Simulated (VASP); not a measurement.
# ScAl4 (P6/mmm) in VASP: notebook

The runs below take ScAl4 through single point, relaxation of cell and atoms, with PBE.

All numbers are computed with VASP 6.6.1; they aren't measurements. Logs are shortened: lines on timing, memory, paths and dates and some standing lists are left out, and cuts for length are marked.

### 1 The cell of the first run

Symmetry: P6/mmm, No. 191, hexagonal system. The conventional cell has a = 10.659 Å, b = 10.659 Å, c = 3.136 Å, α = 90.00°, β = 90.00°, γ = 120.00°. Sc (site symmetry mmm) has 12 Al at 3.09 to 3.36 Å and 2 Sc at 3.14 Å within 4.1 Å. Within 3.4 Å of Al (site symmetry mm2) lie 6 Al at 2.58 to 3.14 Å and 2 Sc at 3.36 Å. Within 3.4 Å of Al (site symmetry mm2) lie 6 Al at 2.60 to 3.14 Å and 4 Sc at 3.09 Å.

The cell was generated, and may not be a known phase.

### 2 Single point, PBE

Input file INCAR:

```
SYSTEM = ScAl4
ALGO = Fast
EDIFF = 1E-7
ENCUT = 520
GGA = PE
ISIF = 2
ISMEAR = 0
LASPH = .True.
LCHARG = .True.
LELF = .True.
LREAL = Auto
LVHAR = .True.
LWAVE = .False.
NBANDS = 48
NELM = 60
PREC = Accurate
SIGMA = 0.1
```

Input file KPOINTS:

```
k-points
0
Gamma
  3 3 2
  0 0 0
```

Input file POSCAR:

```
ScAl4
1.0
   10.6592793874      0.0000000044      0.0000000000
   -5.3296396975      9.2312067334      0.0000000000
    0.0000000000      0.0000000000      3.1358453656
Sc Al
3 12
Direct
    0.5000000000      0.0000000000      0.0000000000
    0.0000000000      0.5000000000      0.0000000000
    0.5000000000      0.5000000000      0.0000000000
    0.8604240387      0.1395759613      0.0000000000
    0.8604240387      0.7208480774      0.0000000000
    0.2791519226      0.1395759613      0.0000000000
    0.1395759613      0.8604240387      0.0000000000
    0.1395759613      0.2791519226      0.0000000000
    0.7208480774      0.8604240387      0.0000000000
    0.7481574124      0.2518425876      0.5000000000
    0.7481574124      0.4963148248      0.5000000000
    0.5036851752      0.2518425876      0.5000000000
    0.2518425876      0.7481574124      0.5000000000
    0.2518425876      0.5036851752      0.5000000000
    0.4963148248      0.7481574124      0.5000000000
```

Potentials or basis: VASP PAW PBE potentials, release 64 (Sc_sv, Al).

Run with:

```sh
$ cat potpaw_PBE.64/Sc_sv/POTCAR potpaw_PBE.64/Al/POTCAR > POTCAR
$ mpirun -np 1 vasp_std > vasp.out
```

OUTCAR:

```text
SYSTEM = ScAl4
   EDIFF = 1E-7
   ENCUT = 520
   GGA = PE
   ISIF = 2
   ISMEAR = 0
   LASPH = .True.
   LREAL = Auto
   NELM = 60
   PREC = Accurate

 ion  position               nearest neighbor table
   1  0.500  0.000  0.000-  12 3.09  15 3.09  12 3.09  15 3.09  10 3.09  13 3.09  13 3.09  10 3.09
                             6 3.36   9 3.36   7 3.36   4 3.36
   2  0.000  0.500  0.000-  11 3.09  14 3.09  11 3.09  14 3.09  10 3.09  13 3.09  13 3.09  10 3.09
                             5 3.36   8 3.36   7 3.36   4 3.36
   3  0.500  0.500  0.000-  11 3.09  14 3.09  11 3.09  14 3.09  12 3.09  12 3.09  15 3.09  15 3.09
                             5 3.36   8 3.36   6 3.36   9 3.36
   4  0.860  0.140  0.000-   8 2.58   9 2.58  10 2.60  10 2.60   1 3.36   2 3.36
   5  0.860  0.721  0.000-   9 2.58   7 2.58  11 2.60  11 2.60   2 3.36   3 3.36
   6  0.279  0.140  0.000-   8 2.58   7 2.58  12 2.60  12 2.60   1 3.36   3 3.36
   7  0.140  0.860  0.000-   5 2.58   6 2.58  13 2.60  13 2.60   1 3.36   2 3.36
   8  0.140  0.279  0.000-   6 2.58   4 2.58  14 2.60  14 2.60   2 3.36   3 3.36
   9  0.721  0.860  0.000-   5 2.58   4 2.58  15 2.60  15 2.60   1 3.36   3 3.36
  10  0.748  0.252  0.500-   4 2.60   4 2.60  12 2.61  11 2.61   2 3.09   2 3.09   1 3.09   1 3.09

  11  0.748  0.496  0.500-   5 2.60   5 2.60  10 2.61  12 2.61   3 3.09   3 3.09   2 3.09   2 3.09

  12  0.504  0.252  0.500-   6 2.60   6 2.60  10 2.61  11 2.61   3 3.09   3 3.09   1 3.09   1 3.09

  13  0.252  0.748  0.500-   7 2.60   7 2.60  15 2.61  14 2.61   2 3.09   2 3.09   1 3.09   1 3.09

  14  0.252  0.504  0.500-   8 2.60   8 2.60  13 2.61  15 2.61   3 3.09   3 3.09   2 3.09   2 3.09

  15  0.496  0.748  0.500-   9 2.60   9 2.60  13 2.61  14 2.61   3 3.09   3 3.09   1 3.09   1 3.09

  LATTYP: Found a hexagonal cell.
 ALAT       =    10.6592793874
 C/A-ratio  =     0.2941892460

  Lattice vectors:

 A1 = (  10.6592793874,   0.0000000044,   0.0000000000)
 A2 = (  -5.3296396975,   9.2312067334,   0.0000000000)
 A3 = (   0.0000000000,   0.0000000000,   3.1358453656)

Analysis of symmetry for initial positions (statically):
=====================================================================
 Subroutine PRICEL returns:
 Original cell was already a primitive cell.

 Routine SETGRP: Setting up the symmetry group for a
 hexagonal supercell.

 Subroutine GETGRP returns: Found 24 space group operations
 (whereof 24 operations were pure point group operations)
 out of a pool of 24 trial point group operations.

The static configuration has the point symmetry D_6h.

Analysis of symmetry for dynamics (positions and initial velocities):
=====================================================================
 Subroutine PRICEL returns:
 Original cell was already a primitive cell.

 Routine SETGRP: Setting up the symmetry group for a
 hexagonal supercell.

 Subroutine GETGRP returns: Found 24 space group operations
 (whereof 24 operations were pure point group operations)
 out of a pool of 24 trial point group operations.

The dynamic configuration has the point symmetry D_6h.

 Subroutine INISYM returns: Found 24 space group operations
 (whereof 24 operations are pure point group operations),
 and found     1 'primitive' translations

----------------------------------------------------------------------------------------

                                     Primitive cell

  volume of cell :     308.5609

  direct lattice vectors                    reciprocal lattice vectors
    10.659279387  0.000000004  0.000000000     0.093814972  0.054164100  0.000000000
    -5.329639698  9.231206733  0.000000000    -0.000000000  0.108328199  0.000000000
     0.000000000  0.000000000  3.135845366     0.000000000  0.000000000  0.318893275

  length of vectors
    10.659279387 10.659279387  3.135845366     0.108328199  0.108328199  0.318893275

  position of ions in fractional coordinates (direct lattice)
     0.500000000  0.000000000  0.000000000
     0.000000000  0.500000000  0.000000000
     0.500000000  0.500000000  0.000000000
     0.860424039  0.139575961  0.000000000
     0.860424039  0.720848077  0.000000000
     0.279151923  0.139575961  0.000000000
     0.139575961  0.860424039  0.000000000
     0.139575961  0.279151923  0.000000000
     0.720848077  0.860424039  0.000000000
     0.748157412  0.251842588  0.500000000
     0.748157412  0.496314825  0.500000000
     0.503685175  0.251842588  0.500000000
     0.251842588  0.748157412  0.500000000
     0.251842588  0.503685175  0.500000000
     0.496314825  0.748157412  0.500000000

  ion indices of the primitive-cell ions
   primitive index   ion index
                 1           1
                 2           2
                 3           3
                 4           4
                 5           5
                 6           6
                 7           7
                 8           8
                 9           9
                10          10
                11          11
                12          12
                13          13
                14          14
                15          15

----------------------------------------------------------------------------------------

 KPOINTS: k-points

Automatic generation of k-mesh.
 Grid dimensions read from file:
 generate k-points for:    3    3    2

 Generating k-lattice:

  Cartesian coordinates                     Fractional coordinates (reciprocal lattice)
     0.031271657  0.018054700  0.000000000     0.333333333 -0.000000000  0.000000000
    -0.000000000  0.036109400  0.000000000     0.000000000  0.333333333  0.000000000
     0.000000000  0.000000000  0.159446638     0.000000000  0.000000000  0.500000000

  Length of vectors
     0.036109400  0.036109400  0.159446638

  Shift w.r.t. Gamma in fractional coordinates (k-lattice)
     0.000000000  0.000000000  0.000000000

 Subroutine IBZKPT returns following result:
 ===========================================

 Found      6 irreducible k-points:

 Following reciprocal coordinates:
            Coordinates               Weight
  0.000000  0.000000  0.000000      1.000000
  0.333333 -0.000000  0.000000      6.000000
  0.333333  0.333333  0.000000      2.000000
  0.000000  0.000000  0.500000      1.000000
  0.333333 -0.000000  0.500000      6.000000
  0.333333  0.333333  0.500000      2.000000
   k-points           NKPTS =      6   k-points in BZ     NKDIM =      6   number of bands    NBANDS=     48
   number of dos      NEDOS =    301   number of ions     NIONS =     15
   total plane-waves  NPLWV = 153600
   dimension x,y,z NGX =    80 NGY =   80 NGZ =   24
   dimension x,y,z NGXF=   160 NGYF=  160 NGZF=   48
   ions per type =               3  12
   NGX,Y,Z   is equivalent  to a cutoff of  12.48, 12.48, 12.72 a.u.
   NGXF,Y,Z  is equivalent  to a cutoff of  24.95, 24.95, 25.45 a.u.
 SYSTEM =  ScAl4
   PREC   = accura    normal or accurate (medium, high low for compatibility)
   ISTART =      0    job   : 0-new  1-cont  2-samecut
   ICHARG =      2    charge: 1-file 2-atom 10-const
   ISPIN  =      1    spin polarized calculation?
   LNONCOLLINEAR =      F non collinear calculations
   LSORBIT =      F    spin-orbit coupling
   LASPH  =      T    aspherical Exc in radial PAW
   ENCUT  =  520.0 eV  38.22 Ry    6.18 a.u.  19.82 19.82  5.83*2*pi/ulx,y,z
   NELM   =     60;   NELMIN=  2; NELMDL= -5     # of ELM steps
   EDIFF  = 0.1E-06   stopping-criterion for ELM
   LREAL  =      T    real-space projection
   EDIFFG = 0.1E-05   stopping-criterion for IOM
   NSW    =      0    number of steps for IOM
   IBRION =     -1    ionic relax: 0-MD 1-quasi-New 2-CG
   NFREE  =      0    steps in history (QN), initial steepest desc. (CG)
   ISIF   =      2    stress and relaxation
   ISYM   =      2    0-nonsym 1-usesym 2-fastsym
   POTIM  = 0.5000    time-step for ionic-motion
   TEBEG  =    0.0;   TEEND  =   0.0 temperature during run
   PSTRESS=    0.0 pullay stress
   NELECT =      69.0000    total number of electrons
   NUPDOWN=      -1.0000    fix difference up-down
   EMIN   =  10.00;   EMAX   =-10.00  energy-range for DOS
   EFERMI =   0.00;   METHOD = LEGACY
   ISMEAR =     0;   SIGMA  =   0.10  broadening in eV -4-tet -1-fermi 0-gaus
   EFERMI_NEDOS =   21; number of points for ismear=-14 and -15
   IALGO  =     68    algorithm
   IMIX   =      4    mixing-type and parameters
     AMIX     =   0.40;   BMIX     =  1.00
     AMIX_MAG =   1.60;   BMIX_MAG =  1.00
  volume/ion in A,a.u.               =      20.57       138.82
  Fermi-wavevector in a.u.,A,eV,Ry     =   0.993675  1.877773 13.434247  0.987389
  Thomas-Fermi vector in A             =   2.125573
   LORBIT       =      0    0 simple, 1 ext, 2 COOP (PROOUT), +10 PAW based schemes
   GGA     = PE    functional components
   LHFCALC =     F    Hartree Fock is set to
   AEXX    =    0.0000 exact exchange contribution
   IVDW    =     0    specifies the selected vdW correction
   LEPSILON=     F    determine dielectric tensor
   LRPA    =     F    only Hartree local field effects (RPA)
 non-spin polarized calculation
 RMM-DIIS sequential band-by-band and
 Gauss-broadening in eV      SIGMA  =   0.10
  energy-cutoff  :      520.00
  volume of cell :      308.56
 maximum number of plane-waves:      8358
 NGX is ok and might be reduce to    80

 number of electron      68.9999990 magnetization

 Free energy of the ion-electron system (eV)
  ---------------------------------------------------
  ext. energy  EPLUGINS =         0.00000000
  ---------------------------------------------------
  free energy    TOTEN  =       -67.04445467 eV

  energy without entropy =      -66.99948850  energy(sigma->0) =      -67.02197159

 E-fermi :   5.2874     XC(G=0):  -9.5148

 val. band max:        5.2571080405   @ k =   0.3333  -0.0000   0.0000
 cond. band min:       5.3379551311   @ k =   0.3333   0.3333   0.0000
 fundamental gap:      0.0808470906
 Fermi energy:         5.2874448379

 k-point     1 :       0.0000    0.0000    0.0000
  band No.  band energies     occupation
      1     -44.4163      2.00000
      2     -44.4162      2.00000
      3     -44.4162      2.00000
      4     -23.1202      2.00000
      5     -23.1202      2.00000
      6     -23.1195      2.00000
[... 38 lines left out ...]
     45       7.9533      0.00000
     46       8.1125      0.00000

 k-point     2 :       0.3333   -0.0000    0.0000
  band No.  band energies     occupation
      1     -44.4163      2.00000
      2     -44.4163      2.00000
      3     -44.4162      2.00000
      4     -23.1202      2.00000
      5     -23.1200      2.00000
      6     -23.1196      2.00000
[... 38 lines left out ...]
     45       7.8940      0.00000
     46       8.1154      0.00000

 k-point     3 :       0.3333    0.3333    0.0000
  band No.  band energies     occupation
      1     -44.4163      2.00000
      2     -44.4163      2.00000
      3     -44.4162      2.00000
      4     -23.1202      2.00000
      5     -23.1198      2.00000
      6     -23.1198      2.00000
[... 38 lines left out ...]
     45       7.8480      0.00000
     46       7.9258      0.00000

 k-point     4 :       0.0000    0.0000    0.5000
  band No.  band energies     occupation
      1     -44.3846      2.00000
      2     -44.3846      2.00000
      3     -44.3846      2.00000
      4     -23.1371      2.00000
      5     -23.1367      2.00000
      6     -23.1367      2.00000
[... 38 lines left out ...]
     45       6.5697      0.00000
     46       7.4131      0.00000

 k-point     5 :       0.3333   -0.0000    0.5000
  band No.  band energies     occupation
      1     -44.3846      2.00000
      2     -44.3846      2.00000
      3     -44.3846      2.00000
      4     -23.1370      2.00000
      5     -23.1368      2.00000
      6     -23.1367      2.00000
[... 38 lines left out ...]
     45       6.7590      0.00000
     46       6.9269      0.00000

 k-point     6 :       0.3333    0.3333    0.5000
  band No.  band energies     occupation
      1     -44.3846      2.00000
      2     -44.3846      2.00000
      3     -44.3846      2.00000
      4     -23.1369      2.00000
      5     -23.1369      2.00000
      6     -23.1367      2.00000
[... 38 lines left out ...]
     45       6.7278      0.00000
     46       6.7278      0.00000
 [bands above 46 left out]

------------------------ aborting loop because EDIFF is reached ----------------------------------------

  FORCE on cell =-STRESS in cart. coord.  units (eV):
  Direction    XX          YY          ZZ          XY          YZ          ZX
  --------------------------------------------------------------------------------------
  -------------------------------------------------------------------------------------
  Total       -0.0114564     -0.0114564      0.0379411     -0.0000000      0.0000000      0.0000000
  in kB       -0.0594865     -0.0594865      0.1970062     -0.0000000      0.0000000      0.0000000
  external PRESSURE =       0.0260111 kB  Pullay stress =       0.0000000 kB

 VOLUME and BASIS-vectors are now :
 -----------------------------------------------------------------------------
  energy-cutoff  :      520.00
  volume of cell :      308.56
      direct lattice vectors                 reciprocal lattice vectors
    10.659279387  0.000000004  0.000000000     0.093814972  0.054164100  0.000000000
    -5.329639698  9.231206733  0.000000000    -0.000000000  0.108328199  0.000000000
     0.000000000  0.000000000  3.135845366     0.000000000  0.000000000  0.318893275

 POSITION                                       TOTAL-FORCE (eV/Angst)
 -----------------------------------------------------------------------------------
      5.32964      0.00000      0.00000         0.000000      0.000000      0.000000
     -2.66482      4.61560      0.00000         0.000000      0.000000      0.000000
      2.66482      4.61560      0.00000         0.000000      0.000000      0.000000
      8.42761      1.28845      0.00000         0.003317     -0.001915     -0.000000
      5.32964      6.65430      0.00000        -0.000000      0.003830     -0.000000
      2.23167      1.28845      0.00000        -0.003317     -0.001915     -0.000000
     -3.09797      7.94275      0.00000        -0.003317      0.001915     -0.000000
     -0.00000      2.57691      0.00000         0.000000     -0.003830      0.000000
      3.09797      7.94275      0.00000         0.003317      0.001915      0.000000
      6.63259      2.32481      1.56792        -0.009880      0.005704      0.000000
      5.32964      4.58158      1.56792         0.000000     -0.011408      0.000000
      4.02669      2.32481      1.56792         0.009880      0.005704     -0.000000
     -1.30295      6.90640      1.56792         0.009880     -0.005704     -0.000000
     -0.00000      4.64962      1.56792        -0.000000      0.011408      0.000000
      1.30295      6.90640      1.56792        -0.009880     -0.005704      0.000000
 -----------------------------------------------------------------------------------
    total drift:                                0.000000      0.000000      0.000000

  FREE ENERGIE OF THE ION-ELECTRON SYSTEM (eV)
  ---------------------------------------------------
  free  energy   TOTEN  =       -67.0444546676 eV

  energy  without entropy=      -66.9994885030  energy(sigma->0) =      -67.02197159
```

It took 7.2 min on 1 thread of Intel Xeon 8259CL, shared host; peak memory 0.4 GiB.

Results:

```yaml
Free_energy: -67.0445 eV
Pressure: 0.0 GPa
Largest_force: 0.011 eV/Å
Band_gap_on_the_k_mesh: zero (an odd number of electrons rules out a gap without spin polarisation)
```

Forces in eV/Å, atoms in the order of the input:
```
Sc   0.000  0.000  0.000
Sc   0.000  0.000  0.000
Sc   0.000  0.000  0.000
Al   0.003 -0.002  0.000
Al   0.000  0.004  0.000
Al  -0.003 -0.002  0.000
Al  -0.003  0.002  0.000
Al   0.000 -0.004  0.000
Al   0.003  0.002  0.000
Al  -0.010  0.006  0.000
Al   0.000 -0.011  0.000
Al   0.010  0.006  0.000
Al   0.010 -0.006  0.000
Al   0.000  0.011  0.000
Al  -0.010 -0.006  0.000
```

Caveat: the k points lie up to 1.00 Å⁻¹ apart, too coarse for converged energies and pressures of a metal.

[end of part 1 of 2]

The gap in the log of VASP goes by the Fermi energy; the results here count the filled bands.